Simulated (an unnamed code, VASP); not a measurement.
Two plane-wave programs on GaSb

File INCAR:

```
PREC = Accurate ; ENCUT = 520
EDIFF = 1E-6 ; ISMEAR = 0
SIGMA = 0.15 ; LREAL = F
LASPH = T ; NELM = 60
ALGO = Normal ; ISIF = 2
LWAVE = F ; LCHARG = T
LELF = T ; LVHAR = T
NBANDS = 16
```

File KPOINTS:

```
Automatic mesh
0
Gamma
  18 18 18
```

File POSCAR:

```
GaSb
1.0
   -1.6856157434      2.6092404647      2.9201872885
    1.6856157434     -2.6092404647      2.9201872885
    1.6856157434      2.6092404647     -2.9201872885
Ga Sb
1 1
Direct
    0.0000000000      0.0000000000      0.0000000000
    0.5000000000      0.5000000000      0.0000000000
```

Input for the unnamed code:

```yaml
crystal:
  lattice:
    - [-1.6856157434, 2.6092404647, 2.9201872885]
    - [1.6856157434, -2.6092404647, 2.9201872885]
    - [1.6856157434, 2.6092404647, -2.9201872885]
  atoms:
    - { symbol: Ga, position: [0.0, 0.0, 0.0] }
    - { symbol: Sb, position: [0.5, 0.5, 0.0] }
basis:
  ecutwfc: 420
kpoints:
  mp_grid: { grid: [18, 18, 18] }
hamiltonian:
  xc: lda
  pseudopotentials: { kind: paw, paw: { folder: soft_1 } }
scf:
  occupations: { method: gaussian, width: 0.15 }
output:
  forces: true
  stress: true
  eigenvalues: true
```

Change from the starting cell: volume 25.687 Å^3 an atom, stretch along a over the lengths across it, relative to the relaxed cell 1.0271.

Alike in both runs: task single point; functional LDA; k mesh 18 × 18 × 18; occupations gaussian, width 0.15 eV; no spin polarisation.

|  | VASP | unnamed code |
| --- | --- | --- |
| version | VASP 6.6.1 | unnamed code |
| potentials or method | VASP PAW LDA potentials, release 64 (Ga_d, Sb) | scalar-relativistic, plane waves, PAW |
| plane-wave cutoff (eV) | 520 | 420 |
| valence electrons in the cell | 18 | 28 |

```csv
,VASP,unnamed code,unnamed code less VASP
gap on the k mesh at the Fermi level (eV),none,none,-
pressure (GPa),-6.9,-6.8,+0.01
"traceless stress, the component that is largest in VASP (GPa)",0.42,0.42,-0.008
```

The unnamed code warns that its potentials were made for another functional, while VASP's fit it. LDA's correlation is that of Perdew and Zunger in VASP and of Perdew and Wang (1992) in the unnamed code. A gap of «none» marks a metal or a gap that the smearing closes. VASP's potentials hold 18 valence electrons a cell and the unnamed code's 28, so a difference there can come from the potentials and not from the codes.

Neither program's run includes spin-orbit coupling.

How long it took:

- unnamed code: 39 s of wall time on 2 threads of an Arm Neoverse N1, started by `dft run input.yaml --threads 2 --pin off --max-ram 4096MiB --backend cpu --events-out ev --progress --plain --runs-dir out`.

Each run was timed once on a host shared with other jobs, which can slow it. A run may also have computed things that aren't shown. The unnamed code was a development build. These times show the scale of the cost.
